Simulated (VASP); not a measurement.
CdTe, 2 atoms in the cell. The cell holds a slab with vacuum, 2 atoms: a = 4.717 Å, b = 4.717 Å, c = 24.600 Å, α = 90.00°, β = 90.00°, γ = 120.00°. 

* Program: VASP 6.6.1
* Task: relaxation of cell and atoms
* Functional: LDA
* Potentials or basis: VASP PAW LDA potentials, release 64 (Cd, Te)
* Cutoff: 500 eV
* k mesh: 6 × 6 × 1
* Occupations: fermi-dirac, width 0.02 eV
* Spin: no spin polarisation
* Dipole correction: yes
* Further INCAR settings: ALGO = Normal; EDIFF = 1e-07; NELMDL = -8; IBRION = 2; EDIFFG = -0.005; NSW = 80; ISIF = 3

Potentials or basis: VASP PAW LDA potentials, release 64 (Cd, Te).

Run with:

```sh
$ cat potpaw_LDA.64/Cd/POTCAR potpaw_LDA.64/Te/POTCAR > POTCAR
$ mpirun -np 1 vasp_std > vasp.out
```

Hardware: 1 thread of Intel Xeon 8481C (shared host).

Problem. Estimate the wall time of this run.

Solution. Run time: 7.8 min on 1 thread of Intel Xeon 8481C, with other jobs on the host, peak memory 0.43 GiB. Counts: scf iterations 149, k points 7, ion steps 11.
